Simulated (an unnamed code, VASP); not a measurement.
# Sc in VASP and in the unnamed code

File INCAR:

```
SYSTEM = Sc
  ALGO = Normal
  EDIFF = 1E-6
  ENCUT = 520
  GGA = CA
  ISIF = 2
  ISMEAR = -1
  LASPH = .True.
  LCHARG = .False.
  LREAL = .False.
  LWAVE = .False.
  NBANDS = 24
  NELM = 60
  PREC = Accurate
  SIGMA = 0.1
```

KPOINTS

```
k-points
0
Gamma
  8 8 11
  0 0 0
```

Contents of POSCAR:

```
Sc
1.0
    4.7635246342      0.0000000000      0.0000000000
   -2.3817623171      4.1253333448      0.0000000000
    0.0000000000      0.0000000000      3.0038450687
Sc
3
Direct
    0.0000000000      1.0000000000      0.0000000000
    0.3333333333      0.6666666667      0.5000000000
    0.6666666667      0.3333333333      0.5000000000
```

Input for the unnamed code:

```yaml
crystal:
  lattice:
    - [4.7635246342, 0.0, 0.0]
    - [-2.3817623171, 4.1253333448, 0.0]
    - [0.0, 0.0, 3.0038450687]
  atoms:
    - { symbol: Sc, position: [0.0, 1.0, 0.0] }
    - { symbol: Sc, position: [0.3333333333, 0.6666666667, 0.5] }
    - { symbol: Sc, position: [0.6666666667, 0.3333333333, 0.5] }
hamiltonian:
  xc: lda
  pseudopotentials:
    kind: paw
    paw:
      Sc: "pseudopotentials/Sc.paw"
basis:
  ecutwfc: 420
  fft_grid_basis: typed
kpoints:
  mp_grid: { grid: [8, 8, 11], shift: [0, 0, 0] }
magnetization:
  spin_polarized: false
scf:
  occupations: { method: fermi_dirac, width: 0.1 }
  lower_state_search: "off"
output:
  stress: true
```

Alike in both runs: task single point; functional LDA; k mesh 8 × 8 × 11; occupations fermi-dirac, width 0.1 eV; no spin polarisation.

```csv
,VASP,unnamed code
version,VASP 6.6.1,unnamed code
potentials or method,"VASP PAW LDA potentials, release 64 (Sc_sv), cutoff 520 eV","plane waves (420 eV) with PAW, scalar-relativistic"
valence electrons in the cell,33,33
```

VASP gave:

| Item | Value |
| --- | --- |
| pressure (GPa) | 9.4 |
| traceless stress, the component that is largest in VASP (GPa) | -0.20 |

**Question.** Estimate the unnamed code's values.

**Answer.** Pressure (GPa): 9.2; traceless stress, the component that is largest in VASP (GPa): -0.17.

LDA's correlation is that of Perdew and Zunger in VASP and of Perdew and Wang (1992) in the unnamed code.
